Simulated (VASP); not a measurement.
# Mg2O5 (P6/mmm) in VASP: a series of runs

Mg2O5 is run at these levels: PBE; tasks: single point, relaxation of cell and atoms.

Program: VASP 6.6.1. These are calculated values, not measurements. Logs are shortened: lines on timing, memory, paths and dates and some standing lists are left out, and cuts for length are marked.

## Step 1: The cell of the first run

Symmetry: P6/mmm, No. 191, hexagonal system. Conventional cell: a = 3.584 Å, b = 3.584 Å, c = 7.694 Å, α = 90.00°, β = 90.00°, γ = 120.00°. Mg (site symmetry 6/mmm) has 2 O at 1.56 Å within 2.1 Å. Mg (site symmetry 6/mmm) has 8 O at 1.79 to 2.28 Å within 2.4 Å. Within 2.4 Å of O (site symmetry mmm) lie 4 O at 1.79 Å and 2 Mg at 1.79 Å. O (site symmetry 6mm) has 1 Mg at 1.56 Å within 2.1 Å.

The cell was generated, and may not be a known phase.

## Step 2: Single point, PBE, collinear spin, ferromagnetic start

Contents of INCAR:

```
SYSTEM = Mg2O5
ALGO = Normal ; EDIFF = 1E-6
ENCUT = 520 ; GGA = PE
ISIF = 2 ; ISMEAR = 0
ISPIN = 2 ; LASPH = .True.
LCHARG = .False. ; LORBIT = 11
LREAL = .False. ; LWAVE = .False.
MAGMOM = 0 0 1 1 1 1 1 ; NBANDS = 30
NELM = 150 ; PREC = Accurate
SIGMA = 0.1
```

Contents of KPOINTS:

```
k-points
0
Gamma
  6 6 2
  0 0 0
```

Contents of POSCAR:

```
Mg2O5
1.0
    3.5837565100      0.0000000000      0.0000000000
   -1.7918782500      3.1036241800      0.0000000000
    0.0000000000      0.0000000000      7.6941726000
Mg O
2 5
Direct
    0.0000000000      0.0000000000      0.0000000000
    0.0000000000      0.0000000000      0.5000000000
    0.5000000000      0.0000000000      0.5000000000
    0.0000000000      0.5000000000      0.5000000000
    0.5000000000      0.5000000000      0.5000000000
    0.0000000000      0.0000000000      0.2030656800
    0.0000000000      0.0000000000      0.7969343200
```

Potentials or basis: VASP PAW PBE potentials, release 64 (Mg, O).

The run is started by

```console
cat potpaw_PBE.64/Mg/POTCAR potpaw_PBE.64/O/POTCAR > POTCAR
mpirun -np 1 vasp_std > vasp.out
```

OUTCAR:

```text
SYSTEM = Mg2O5
   EDIFF = 1E-6
   ENCUT = 520
   GGA = PE
   ISIF = 2
   ISMEAR = 0
   ISPIN = 2
   LASPH = .True.
   LORBIT = 11
   LREAL = .False.
   NELM = 150
   PREC = Accurate

 ion  position               nearest neighbor table
   1  0.000  0.000  0.000-   6 1.56   7 1.56
   2  0.000  0.000  0.500-   4 1.79   4 1.79   3 1.79   3 1.79   5 1.79   5 1.79   7 2.28   6 2.28

   3  0.500  0.000  0.500-   5 1.79   5 1.79   2 1.79   2 1.79   4 1.79   4 1.79
   4  0.000  0.500  0.500-   2 1.79   2 1.79   5 1.79   5 1.79   3 1.79   3 1.79
   5  0.500  0.500  0.500-   3 1.79   3 1.79   4 1.79   4 1.79   2 1.79   2 1.79
   6  0.000  0.000  0.203-   1 1.56   2 2.28
   7  0.000  0.000  0.797-   1 1.56   2 2.28

  LATTYP: Found a hexagonal cell.
 ALAT       =     3.5837565100
 C/A-ratio  =     2.1469574115

  Lattice vectors:

 A1 = (   3.5837565100,   0.0000000000,   0.0000000000)
 A2 = (  -1.7918782500,   3.1036241800,   0.0000000000)
 A3 = (   0.0000000000,   0.0000000000,   7.6941726000)

Analysis of symmetry for initial positions (statically):
=====================================================================
 Subroutine PRICEL returns:
 Original cell was already a primitive cell.

 Routine SETGRP: Setting up the symmetry group for a
 hexagonal supercell.

 Subroutine GETGRP returns: Found 24 space group operations
 (whereof 24 operations were pure point group operations)
 out of a pool of 24 trial point group operations.

The static configuration has the point symmetry D_6h.

Analysis of symmetry for dynamics (positions and initial velocities):
=====================================================================
 Subroutine PRICEL returns:
 Original cell was already a primitive cell.

 Routine SETGRP: Setting up the symmetry group for a
 hexagonal supercell.

 Subroutine GETGRP returns: Found 24 space group operations
 (whereof 24 operations were pure point group operations)
 out of a pool of 24 trial point group operations.

The dynamic configuration has the point symmetry D_6h.

Analysis of structural, dynamic, and magnetic symmetry:
=====================================================================
 Subroutine PRICEL returns:
 Original cell was already a primitive cell.

 Routine SETGRP: Setting up the symmetry group for a
 hexagonal supercell.

 Subroutine GETGRP returns: Found 24 space group operations
 (whereof 24 operations were pure point group operations)
 out of a pool of 24 trial point group operations.

The overall configuration has the point symmetry D_6h.

 Subroutine INISYM returns: Found 24 space group operations
 (whereof 24 operations are pure point group operations),
 and found     1 'primitive' translations

----------------------------------------------------------------------------------------

                                     Primitive cell

  volume of cell :      85.5795

  direct lattice vectors                    reciprocal lattice vectors
     3.583756510  0.000000000  0.000000000     0.279036814  0.161101979  0.000000000
    -1.791878250  3.103624180  0.000000000     0.000000000  0.322203960  0.000000000
     0.000000000  0.000000000  7.694172600     0.000000000  0.000000000  0.129968491

  length of vectors
     3.583756510  3.583756509  7.694172600     0.322203960  0.322203960  0.129968491

  position of ions in fractional coordinates (direct lattice)
     0.000000000  0.000000000  0.000000000
     0.000000000  0.000000000  0.500000000
     0.500000000  0.000000000  0.500000000
     1.000000000  0.500000000  0.500000000
     0.500000000  0.500000000  0.500000000
     0.000000000  0.000000000  0.203065680
     0.000000000  0.000000000  0.796934320

  ion indices of the primitive-cell ions
   primitive index   ion index
                 1           1
                 2           2
                 3           3
                 4           4
                 5           5
                 6           6
                 7           7

----------------------------------------------------------------------------------------

 KPOINTS: k-points

Automatic generation of k-mesh.
 Grid dimensions read from file:
 generate k-points for:    6    6    2

 Generating k-lattice:

  Cartesian coordinates                     Fractional coordinates (reciprocal lattice)
     0.046506136  0.026850330  0.000000000     0.166666667 -0.000000000  0.000000000
     0.000000000  0.053700660  0.000000000     0.000000000  0.166666667  0.000000000
     0.000000000  0.000000000  0.064984245     0.000000000  0.000000000  0.500000000

  Length of vectors
     0.053700660  0.053700660  0.064984245

  Shift w.r.t. Gamma in fractional coordinates (k-lattice)
     0.000000000  0.000000000  0.000000000

 Subroutine IBZKPT returns following result:
 ===========================================

 Found     14 irreducible k-points:

 Following reciprocal coordinates:
            Coordinates               Weight
  0.000000  0.000000  0.000000      1.000000
  0.166667 -0.000000  0.000000      6.000000
  0.333333 -0.000000  0.000000      6.000000
  0.500000  0.000000  0.000000      3.000000
  0.166667  0.166667  0.000000      6.000000
  0.333333  0.166667  0.000000     12.000000
  0.333333  0.333333  0.000000      2.000000
  0.000000  0.000000  0.500000      1.000000
  0.166667 -0.000000  0.500000      6.000000
  0.333333 -0.000000  0.500000      6.000000
  0.500000  0.000000  0.500000      3.000000
  0.166667  0.166667  0.500000      6.000000
  0.333333  0.166667  0.500000     12.000000
  0.333333  0.333333  0.500000      2.000000
   k-points           NKPTS =     14   k-points in BZ     NKDIM =     14   number of bands    NBANDS=     30
   number of dos      NEDOS =    301   number of ions     NIONS =      7
   total plane-waves  NPLWV =  47040
   dimension x,y,z NGX =    28 NGY =   28 NGZ =   60
   dimension x,y,z NGXF=    56 NGYF=   56 NGZF=  120
   ions per type =               2   5
   NGX,Y,Z   is equivalent  to a cutoff of  12.99, 12.99, 12.96 a.u.
   NGXF,Y,Z  is equivalent  to a cutoff of  25.98, 25.98, 25.93 a.u.
 SYSTEM =  Mg2O5
   PREC   = accura    normal or accurate (medium, high low for compatibility)
   ISTART =      0    job   : 0-new  1-cont  2-samecut
   ICHARG =      2    charge: 1-file 2-atom 10-const
   ISPIN  =      2    spin polarized calculation?
   LNONCOLLINEAR =      F non collinear calculations
   LSORBIT =      F    spin-orbit coupling
   LASPH  =      T    aspherical Exc in radial PAW
   ENCUT  =  520.0 eV  38.22 Ry    6.18 a.u.   6.66  6.66 14.31*2*pi/ulx,y,z
   NELM   =    150;   NELMIN=  2; NELMDL= -5     # of ELM steps
   EDIFF  = 0.1E-05   stopping-criterion for ELM
   LREAL  =      F    real-space projection
   EDIFFG = 0.1E-04   stopping-criterion for IOM
   NSW    =      0    number of steps for IOM
   IBRION =     -1    ionic relax: 0-MD 1-quasi-New 2-CG
   NFREE  =      0    steps in history (QN), initial steepest desc. (CG)
   ISIF   =      2    stress and relaxation
   ISYM   =      2    0-nonsym 1-usesym 2-fastsym
   POTIM  = 0.5000    time-step for ionic-motion
   TEBEG  =    0.0;   TEEND  =   0.0 temperature during run
   PSTRESS=    0.0 pullay stress
   NELECT =      34.0000    total number of electrons
   NUPDOWN=      -1.0000    fix difference up-down
   EMIN   =  10.00;   EMAX   =-10.00  energy-range for DOS
   EFERMI =   0.00;   METHOD = LEGACY
   ISMEAR =     0;   SIGMA  =   0.10  broadening in eV -4-tet -1-fermi 0-gaus
   EFERMI_NEDOS =   21; number of points for ismear=-14 and -15
   IALGO  =     38    algorithm
   IMIX   =      4    mixing-type and parameters
     AMIX     =   0.40;   BMIX     =  1.00
     AMIX_MAG =   1.60;   BMIX_MAG =  1.00
  volume/ion in A,a.u.               =      12.23        82.50
  Fermi-wavevector in a.u.,A,eV,Ry     =   1.203496  2.274278 19.706711  1.448402
  Thomas-Fermi vector in A             =   2.339248
   LORBIT       =     11    0 simple, 1 ext, 2 COOP (PROOUT), +10 PAW based schemes
   GGA     = PE    functional components
   LHFCALC =     F    Hartree Fock is set to
   AEXX    =    0.0000 exact exchange contribution
   IVDW    =     0    specifies the selected vdW correction
   LEPSILON=     F    determine dielectric tensor
   LRPA    =     F    only Hartree local field effects (RPA)
 spin polarized calculation
 Gauss-broadening in eV      SIGMA  =   0.10
  energy-cutoff  :      520.00
  volume of cell :       85.58
 maximum number of plane-waves:      2333
 NGX is ok and might be reduce to    28

 number of electron      34.0000013 magnetization       1.8813105

 Free energy of the ion-electron system (eV)
  ---------------------------------------------------
  ext. energy  EPLUGINS =         0.00000000
  ---------------------------------------------------
  free energy    TOTEN  =       -22.95517878 eV

  energy without entropy =      -22.92843455  energy(sigma->0) =      -22.94180666

 E-fermi :   0.1570     XC(G=0):  -9.0832

 val. band max:        0.1544138649   @ k =   0.5000   0.0000   0.0000
 cond. band min:       0.2236569193   @ k =   0.5000   0.0000   0.5000
 fundamental gap:      0.0692430544
 Fermi energy:         0.1570459183

 spin component 1

 k-point     1 :       0.0000    0.0000    0.0000
  band No.  band energies     occupation
      1     -23.0071      1.00000
      2     -16.3432      1.00000
      3     -15.9242      1.00000
      4     -15.5526      1.00000
      5     -15.5526      1.00000
      6     -10.0804      1.00000
[... 21 lines left out ...]
     28      15.3005      0.00000
     29      15.7794      0.00000

 k-point     2 :       0.1667   -0.0000    0.0000
  band No.  band energies     occupation
      1     -22.7234      1.00000
      2     -16.6023      1.00000
      3     -16.3093      1.00000
      4     -15.8927      1.00000
      5     -15.6372      1.00000
      6      -8.9941      1.00000
[... 376 lines left out ...]
 k-point    14 :       0.3333    0.3333    0.5000
  band No.  band energies     occupation
      1     -20.3039      1.00000
      2     -20.3039      1.00000
      3     -16.4872      1.00000
      4     -16.2035      1.00000
      5     -15.7082      1.00000
      6      -5.2692      1.00000
[... 21 lines left out ...]
     28      14.3911      0.00000
     29      14.5251      0.00000
 Fermi energy:         0.1570459183

 spin component 2

 k-point     1 :       0.0000    0.0000    0.0000
  band No.  band energies     occupation
      1     -22.7677      1.00000
      2     -15.2986      1.00000
      3     -15.2443      1.00000
      4     -15.2443      1.00000
      5     -14.8558      1.00000
      6      -9.9394      1.00000
[... 21 lines left out ...]
     28      15.4495      0.00000
     29      15.6196      0.00000

 k-point     2 :       0.1667   -0.0000    0.0000
  band No.  band energies     occupation
      1     -22.4829      1.00000
      2     -16.3170      1.00000
      3     -15.3310      1.00000
      4     -15.2628      1.00000
      5     -14.8203      1.00000
      6      -8.8272      1.00000
[... 376 lines left out ...]
 k-point    14 :       0.3333    0.3333    0.5000
  band No.  band energies     occupation
      1     -20.0538      1.00000
      2     -20.0538      1.00000
      3     -16.1627      1.00000
      4     -15.1385      1.00000
      5     -14.6553      1.00000
      6      -5.0390      1.00000
[... 21 lines left out ...]
     28      14.5960      0.00000
     29      14.7284      0.00000
 [bands above 29 left out]

------------------------ aborting loop because EDIFF is reached ----------------------------------------

  FORCE on cell =-STRESS in cart. coord.  units (eV):
  Direction    XX          YY          ZZ          XY          YZ          ZX
  --------------------------------------------------------------------------------------
  -------------------------------------------------------------------------------------
  Total       25.8108432     25.8108432     30.2239819      0.0000000      0.0000000     -0.0000000
  in kB      483.2181390    483.2181395    565.8387912      0.0000008      0.0000000     -0.0000000
  external PRESSURE =     510.7583566 kB  Pullay stress =       0.0000000 kB

 VOLUME and BASIS-vectors are now :
 -----------------------------------------------------------------------------
  energy-cutoff  :      520.00
  volume of cell :       85.58
      direct lattice vectors                 reciprocal lattice vectors
     3.583756510  0.000000000  0.000000000     0.279036814  0.161101979  0.000000000
    -1.791878250  3.103624180  0.000000000     0.000000000  0.322203960  0.000000000
     0.000000000  0.000000000  7.694172600     0.000000000  0.000000000  0.129968491

 POSITION                                       TOTAL-FORCE (eV/Angst)
 -----------------------------------------------------------------------------------
      0.00000      0.00000      0.00000        -0.000000      0.000000     -0.000000
      0.00000      0.00000      3.84709        -0.000000      0.000000     -0.000000
      1.79188      0.00000      3.84709        -0.000000      0.000000     -0.000000
     -0.89594      1.55181      3.84709        -0.000000      0.000000     -0.000000
      0.89594      1.55181      3.84709        -0.000000      0.000000     -0.000000
      0.00000      0.00000      1.56242        -0.000000     -0.000000     10.710735
      0.00000      0.00000      6.13175         0.000000     -0.000000    -10.710735
 -----------------------------------------------------------------------------------
    total drift:                                0.000000     -0.000000      0.000000

  FREE ENERGIE OF THE ION-ELECTRON SYSTEM (eV)
  ---------------------------------------------------
  free  energy   TOTEN  =       -22.9551787811 eV

  energy  without entropy=      -22.9284345488  energy(sigma->0) =      -22.94180666

 total charge

# of ion       s       p       d       tot
------------------------------------------
    1        0.288   0.393   0.180   0.861
    2        0.198   0.322   0.208   0.727
    3        1.657   3.249   0.000   4.905
    4        1.657   3.249   0.000   4.905
    5        1.657   3.249   0.000   4.905
    6        1.595   3.367   0.000   4.962
    7        1.595   3.367   0.000   4.962
--------------------------------------------------
tot          8.645  17.195   0.388  26.229

 magnetization (x)

# of ion       s       p       d       tot
------------------------------------------
    1       -0.006   0.005   0.014   0.012
    2       -0.002  -0.001   0.004   0.002
    3        0.005   0.148   0.000   0.153
    4        0.005   0.148   0.000   0.153
    5        0.005   0.148   0.000   0.153
    6        0.006   0.559   0.000   0.565
    7        0.006   0.559   0.000   0.565
--------------------------------------------------
tot          0.019   1.566   0.018   1.603
```

Wall time 67 s (1 thread of Intel Xeon 6975P-C (Granite Rapids), shared host); peak memory 0.26 GiB.

Results:

* Free energy: -22.9552 eV
* Pressure: 51.1 GPa
* Largest force: 10.711 eV/Å
* Net moment: 1.88 μB per cell
* Site moments: Mg +0.01, +0.00; O +0.15, +0.56 (each value once) μB
* Valence electrons inside the program's atomic spheres: Mg 0.86, 0.73; O 4.91, 4.96 (each value once)

Forces on the atoms (eV/Å):
```
Mg    0.000   0.000   0.000
Mg    0.000   0.000   0.000
O     0.000   0.000   0.000
O     0.000   0.000   0.000
O     0.000   0.000   0.000
O     0.000   0.000  10.711
O     0.000   0.000 -10.711
```

Stress tensor (GPa, compression positive):
```
48.32  0.00  0.00
 0.00 48.32  0.00
 0.00  0.00 56.58
```

Levels at points of the mesh, in eV from the Fermi level:
Spin up:
```
           k point  band 15  band 16  band 17  band 18  band 19  band 20  band 21  band 22
(0.00, 0.00, 0.00)    -0.85    -0.61    -0.61     1.91     2.18     4.25     4.25     8.41
(0.50, 0.00, 0.00)    -1.61    -1.49    -1.21    -0.80    -0.53     3.75     5.53     6.03
(0.00, 0.00, 0.50)    -1.02    -0.61    -0.61     1.91     2.38     4.25     4.25     7.60
(0.50, 0.00, 0.50)    -1.53    -1.51    -1.18    -1.00    -0.54     3.75     5.54     6.10
```
Spin down:
```
           k point  band 12  band 13  band 14  band 15  band 16  band 17  band 18  band 19  band 20  band 21
(0.00, 0.00, 0.00)    -0.25    -0.25     0.23     0.23     0.26     0.26     2.14     2.31     4.49     4.49
(0.50, 0.00, 0.00)    -1.42    -1.35    -1.33    -0.75    -0.54    -0.31     0.00     0.32     4.02     5.65
(0.00, 0.00, 0.50)    -0.25    -0.25     0.22     0.22     0.27     0.27     2.31     2.36     4.49     4.49
(0.50, 0.00, 0.50)    -1.41    -1.09    -1.08    -0.82    -0.76    -0.51     0.07     0.27     4.02     5.68
```

Caveat: the k points lie up to 0.41 Å⁻¹ apart; forces of over 1 eV/Å act on the atoms, so gaps and moduli don't describe the material at rest.

(Continued in part 2 of 2.)
